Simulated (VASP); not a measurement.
# BC7 (P-43m) in VASP: notebook

Runs on BC7. Level: PBE. Tasks: relaxation of cell and atoms, single point.

All numbers are computed with VASP 6.6.1; they aren't measurements. Logs are shortened: lines on timing, memory, paths and dates and some standing lists are left out, and cuts for length are marked.

**1. The cell of the first run**

Symmetry: P-43m, No. 215, cubic system. The conventional cell has a = 5.021 Å, b = 5.021 Å, c = 5.021 Å, α = 90.00°, β = 90.00°, γ = 90.00°. Within 2.9 Å of B (site symmetry -43m) lie 4 C at 2.20 Å. Within 2.9 Å of C (site symmetry 3m) lie 3 C at 2.17 Å and 1 B at 2.20 Å. C (site symmetry -42m) has 4 C at 2.17 Å within 2.9 Å.

The cell was generated, and may not be a known phase.

**2. Relaxation of cell and atoms, PBE**

The input, INCAR:

```
  PREC = Accurate
  ENCUT = 600
  EDIFF = 1E-7
  ISMEAR = 0
  SIGMA = 0.2
  LREAL = F
  LASPH = T
  NELM = 120
  ALGO = Normal
  ISIF = 3
  LWAVE = F
  LCHARG = F
  GGA = PE
  IBRION = 2
  NSW = 36
  EDIFFG = -0.08
  GGA_COMPAT = F
  NELMIN = 4
```

The input, KPOINTS:

```
regular mesh
0
Gamma
  3 3 3
```

The input, POSCAR:

```
BC7
1.0
    5.0207939400      0.0000000000      0.0000000000
    0.0000000000      5.0207939400      0.0000000000
    0.0000000000      0.0000000000      5.0207939400
B C
1 7
Direct
    0.0000000000      0.0000000000      0.0000000000
    0.2526152100      0.2526152100      0.2526152100
    0.0000000000      0.5000000000      0.5000000000
    0.5000000000      0.5000000000      0.0000000000
    0.5000000000      0.0000000000      0.5000000000
    0.7473847900      0.2526152100      0.7473847900
    0.7473847900      0.7473847900      0.2526152100
    0.2526152100      0.7473847900      0.7473847900
```

Potentials or basis: VASP PAW PBE potentials, release 64 (B, C).

Run with:

```bash
cat potpaw_PBE.64/B/POTCAR potpaw_PBE.64/C/POTCAR > POTCAR
mpirun -np 1 vasp_std > vasp.out
```

OUTCAR:

```text
PREC = Accurate
   ENCUT = 600
   EDIFF = 1E-7
   ISMEAR = 0
   LREAL = F
   LASPH = T
   NELM = 120
   ISIF = 3
   GGA = PE
   IBRION = 2
   NSW = 36
   EDIFFG = -0.08
   NELMIN = 4

 ion  position               nearest neighbor table
   1  0.000  0.000  0.000-
   2  0.253  0.253  0.253-
   3  0.000  0.500  0.500-
   4  0.500  0.500  0.000-
   5  0.500  0.000  0.500-
   6  0.747  0.253  0.747-
   7  0.747  0.747  0.253-
   8  0.253  0.747  0.747-

  LATTYP: Found a simple cubic cell.
 ALAT       =     5.0207939400

  Lattice vectors:

 A1 = (   5.0207939400,   0.0000000000,   0.0000000000)
 A2 = (   0.0000000000,   5.0207939400,   0.0000000000)
 A3 = (   0.0000000000,   0.0000000000,   5.0207939400)

Analysis of symmetry for initial positions (statically):
=====================================================================
 Subroutine PRICEL returns:
 Original cell was already a primitive cell.

 Routine SETGRP: Setting up the symmetry group for a
 simple cubic supercell.

 Subroutine GETGRP returns: Found 24 space group operations
 (whereof 24 operations were pure point group operations)
 out of a pool of 48 trial point group operations.

The static configuration has the point symmetry T_d .

Analysis of symmetry for dynamics (positions and initial velocities):
=====================================================================
 Subroutine PRICEL returns:
 Original cell was already a primitive cell.

 Routine SETGRP: Setting up the symmetry group for a
 simple cubic supercell.

 Subroutine GETGRP returns: Found 24 space group operations
 (whereof 24 operations were pure point group operations)
 out of a pool of 48 trial point group operations.

The dynamic configuration has the point symmetry T_d .

 Subroutine INISYM returns: Found 24 space group operations
 (whereof 24 operations are pure point group operations),
 and found     1 'primitive' translations

----------------------------------------------------------------------------------------

                                     Primitive cell

  volume of cell :     126.5660

  direct lattice vectors                    reciprocal lattice vectors
     5.020793940  0.000000000  0.000000000     0.199171687  0.000000000  0.000000000
     0.000000000  5.020793940  0.000000000     0.000000000  0.199171687  0.000000000
     0.000000000  0.000000000  5.020793940     0.000000000  0.000000000  0.199171687

  length of vectors
     5.020793940  5.020793940  5.020793940     0.199171687  0.199171687  0.199171687

  position of ions in fractional coordinates (direct lattice)
[... 40 lines left out ...]

 Subroutine IBZKPT returns following result:
 ===========================================

 Found      4 irreducible k-points:

 Following reciprocal coordinates:
            Coordinates               Weight
  0.000000  0.000000  0.000000      1.000000
  0.333333  0.000000  0.000000      6.000000
  0.333333  0.333333  0.000000     12.000000
  0.333333  0.333333  0.333333      8.000000
   k-points           NKPTS =      4   k-points in BZ     NKDIM =      4   number of bands    NBANDS=     20
   number of dos      NEDOS =    301   number of ions     NIONS =      8
   total plane-waves  NPLWV =  64000
   dimension x,y,z NGX =    40 NGY =   40 NGZ =   40
   dimension x,y,z NGXF=    80 NGYF=   80 NGZF=   80
   ions per type =               1   7
   NGX,Y,Z   is equivalent  to a cutoff of  13.24, 13.24, 13.24 a.u.
   NGXF,Y,Z  is equivalent  to a cutoff of  26.49, 26.49, 26.49 a.u.
 SYSTEM =  unknown system
   PREC   = accura    normal or accurate (medium, high low for compatibility)
   ISTART =      0    job   : 0-new  1-cont  2-samecut
   ICHARG =      2    charge: 1-file 2-atom 10-const
   ISPIN  =      1    spin polarized calculation?
   LNONCOLLINEAR =      F non collinear calculations
   LSORBIT =      F    spin-orbit coupling
   LASPH  =      T    aspherical Exc in radial PAW
   ENCUT  =  600.0 eV  44.10 Ry    6.64 a.u.  10.03 10.03 10.03*2*pi/ulx,y,z
   NELM   =    120;   NELMIN=  4; NELMDL= -5     # of ELM steps
   EDIFF  = 0.1E-06   stopping-criterion for ELM
   LREAL  =      F    real-space projection
   EDIFFG = -.8E-01   stopping-criterion for IOM
   NSW    =     36    number of steps for IOM
   IBRION =      2    ionic relax: 0-MD 1-quasi-New 2-CG
   NFREE  =      1    steps in history (QN), initial steepest desc. (CG)
   ISIF   =      3    stress and relaxation
   ISYM   =      2    0-nonsym 1-usesym 2-fastsym
   POTIM  = 0.5000    time-step for ionic-motion
   TEBEG  =    0.0;   TEEND  =   0.0 temperature during run
   PSTRESS=    0.0 pullay stress
   NELECT =      31.0000    total number of electrons
   NUPDOWN=      -1.0000    fix difference up-down
   EMIN   =  10.00;   EMAX   =-10.00  energy-range for DOS
   EFERMI =   0.00;   METHOD = LEGACY
   ISMEAR =     0;   SIGMA  =   0.20  broadening in eV -4-tet -1-fermi 0-gaus
   EFERMI_NEDOS =   21; number of points for ismear=-14 and -15
   IALGO  =     38    algorithm
   IMIX   =      4    mixing-type and parameters
     AMIX     =   0.40;   BMIX     =  1.00
     AMIX_MAG =   1.60;   BMIX_MAG =  1.00
  volume/ion in A,a.u.               =      15.82       106.76
  Fermi-wavevector in a.u.,A,eV,Ry     =   1.024290  1.935628 14.274829  1.049170
  Thomas-Fermi vector in A             =   2.158069
   LORBIT       =      0    0 simple, 1 ext, 2 COOP (PROOUT), +10 PAW based schemes
   GGA     = PE    functional components
   LHFCALC =     F    Hartree Fock is set to
   AEXX    =    0.0000 exact exchange contribution
   IVDW    =     0    specifies the selected vdW correction
   LEPSILON=     F    determine dielectric tensor
   LRPA    =     F    only Hartree local field effects (RPA)
 conjugate gradient relaxation of ions
 non-spin polarized calculation
 Gauss-broadening in eV      SIGMA  =   0.20
  energy-cutoff  :      600.00
  volume of cell :      126.57
 maximum number of plane-waves:      4244
   NGX = 21   NGY = 21   NGZ = 21

--------------------------------------- Ionic step        1  -------------------------------------------

 number of electron      31.0000000 magnetization

 Free energy of the ion-electron system (eV)
  ---------------------------------------------------
  ext. energy  EPLUGINS =         0.00000000
  ---------------------------------------------------
  free energy    TOTEN  =       -40.68708359 eV

  energy without entropy =      -40.59491956  energy(sigma->0) =      -40.64100157

 E-fermi :  -0.5312     XC(G=0):  -8.6396

 val. band max:       -0.6944461859   @ k =   0.3333   0.3333   0.3333
 cond. band min:      -0.4456870695   @ k =   0.3333   0.3333   0.0000
 fundamental gap:      0.2487591163
 Fermi energy:        -0.5311821268
[... 524 lines left out ...]
--------------------------------------- Ionic step        9  -------------------------------------------

 number of electron      31.0000000 magnetization

 Free energy of the ion-electron system (eV)
  ---------------------------------------------------
  ext. energy  EPLUGINS =         0.00000000
  ---------------------------------------------------
  free energy    TOTEN  =       -69.27613005 eV

  energy without entropy =      -69.25004420  energy(sigma->0) =      -69.26308712

 E-fermi :   8.0826     XC(G=0): -12.9907

 val. band max:        7.5910738847   @ k =   0.3333   0.3333   0.3333
 cond. band min:       8.2450872726   @ k =   0.3333   0.3333   0.0000
 fundamental gap:      0.6540133880
 Fermi energy:         8.0826365316
[... 125 lines left out ...]
  FREE ENERGIE OF THE ION-ELECTRON SYSTEM (eV)
  ---------------------------------------------------
  free  energy   TOTEN  =       -69.2761300473 eV

  energy  without entropy=      -69.2500442016  energy(sigma->0) =      -69.26308712

 reached required accuracy - stopping structural energy minimisation
```

OSZICAR:

```text
N       E                     dE             d eps       ncg     rms          rms(c)
DAV:   1     0.107371537400E+03    0.10737E+03   -0.14566E+04   160   0.147E+03
DAV:   2    -0.291099199423E+02   -0.13648E+03   -0.13194E+03   200   0.214E+02
DAV:   3    -0.402080320358E+02   -0.11098E+02   -0.10392E+02   220   0.587E+01
[... 100 lines left out ...]
DAV:   3    -0.692761289544E+02    0.12358E-03   -0.15913E-03   192   0.284E-01    0.351E-02
DAV:   4    -0.692761267565E+02    0.21979E-05   -0.26827E-04   180   0.117E-01    0.263E-02
DAV:   5    -0.692761298783E+02   -0.31218E-05   -0.97984E-06   180   0.267E-02    0.346E-03
DAV:   6    -0.692761299933E+02   -0.11506E-06   -0.13928E-06   192   0.857E-03    0.176E-03
DAV:   7    -0.692761300473E+02   -0.53946E-07   -0.34446E-07   144   0.417E-03
   9 F= -.69276130E+02 E0= -.69263087E+02  d E =-.307758E-02
```

Run time: 82 s. Hardware: 1 thread of Intel Xeon (Emerald Rapids), shared host; peak memory 0.24 GiB.

Results:

* Free energy: -69.2761 eV
* Relaxed volume: 5.92 Å³/atom
* Relaxed cell: a = 3.618 Å, b = 3.618 Å, c = 3.618 Å, α = 90.00°, β = 90.00°, γ = 90.00°
* Space group after relaxing (to 0.1 Å): P-43m (No. 215)
* Pressure after relaxing: 1.2 GPa
* Largest force after relaxing: 0.007 eV/Å
* Band gap on the k mesh: zero (an odd number of electrons rules out a gap without spin polarisation)

Forces on the atoms (eV/Å):
```
B    0.000  0.000  0.000
C    0.004  0.004  0.004
C    0.000  0.000  0.000
C    0.000  0.000  0.000
C    0.000  0.000  0.000
C   -0.004  0.004 -0.004
C   -0.004 -0.004  0.004
C    0.004 -0.004 -0.004
```

Final structure:
```
B C
1.0
     3.61752    0.00000    0.00000
     0.00000    3.61752    0.00000
     0.00000    0.00000    3.61752
B C
1 7
Cartesian
  0.0000 0.0000 0.0000
  0.9213 0.9213 0.9213
  0.0000 1.8088 1.8088
  1.8088 1.8088 0.0000
  1.8088 0.0000 1.8088
  2.6962 0.9213 2.6962
  2.6962 2.6962 0.9213
  0.9213 2.6962 2.6962
```

Caveat: the k points lie up to 0.58 Å⁻¹ apart in the final cell, too coarse for converged energies and pressures of a metal; the volume moved by over 15 % at a fixed basis, so the end points are rough; an odd number of electrons without spin polarisation forces a metal; a magnetic or distorted state may lie lower.

**3. Single point, PBE**

This run uses another cell than the first one, of 5.94 Å³/atom.

The input, INCAR:

```
  ALGO = Normal
  EDIFF = 1E-6
  ENCUT = 600
  GGA = PE
  GGA_COMPAT = F
  ISIF = 2
  ISMEAR = 0
  LASPH = T
  LCHARG = T
  LELF = T
  LREAL = F
  LVHAR = T
  LWAVE = F
  NBANDS = 26
  NELM = 120
  PREC = Accurate
  SIGMA = 0.1
```

The input, KPOINTS:

```
k-points
0
Gamma
  6 6 6
```

The input, POSCAR:

```
BC7
1.0
    3.6212765346      0.0000000000      0.0000000000
    0.0000000000      3.6212765346      0.0000000000
    0.0000000000      0.0000000000      3.6212765346
B C
1 7
Direct
    0.0000000000      0.0000000000      0.0000000000
    0.5000000000      0.5000000000      0.0000000000
    0.7453820754      0.2546179246      0.7453820754
    0.2546179246      0.7453820754      0.7453820754
    0.0000000000      0.5000000000      0.5000000000
    0.2546179246      0.2546179246      0.2546179246
    0.7453820754      0.7453820754      0.2546179246
    0.5000000000      0.0000000000      0.5000000000
```

Potentials or basis: VASP PAW PBE potentials, release 64 (B, C).

Run with:

```bash
cat potpaw_PBE.64/B/POTCAR potpaw_PBE.64/C/POTCAR > POTCAR
mpirun -np 1 vasp_std > vasp.out
```

Run time: 46 s. Hardware: 1 thread of Intel Xeon 8481C, shared host; peak memory 0.17 GiB.

Results (log left out):

| Item | Value |
| --- | --- |
| Free energy | -69.2003 eV |
| Pressure | -0.6 GPa |
| Largest force | 0.034 eV/Å |
| Band gap on the k mesh | zero (an odd number of electrons rules out a gap without spin polarisation) |

Forces on the atoms (eV/Å):
```
B    0.000  0.000  0.000
C    0.000  0.000  0.000
C   -0.020  0.020 -0.020
C    0.020 -0.020 -0.020
C    0.000  0.000  0.000
C    0.020  0.020  0.020
C   -0.020 -0.020  0.020
C    0.000  0.000  0.000
```

Levels at points of the mesh, in eV from the Fermi level:
```tsv
k point	band 14	band 15	band 16	band 17	band 18	band 19
(0.00, 0.00, 0.00)	1.48	1.48	1.48	5.47	5.47	5.47
(0.50, 0.00, 0.00)	-2.72	-1.81	-1.81	5.45	5.79	10.55
(0.50, 0.50, 0.00)	-2.12	-0.79	-0.79	8.47	8.47	9.16
(0.50, 0.50, 0.50)	-0.24	-0.24	-0.24	8.94	8.94	8.94
```

Caveat: an odd number of electrons without spin polarisation forces a metal; a magnetic or distorted state may lie lower.

(Continued in part 2 of 2.)

The gap in the log of VASP goes by the Fermi energy; the results here count the filled bands.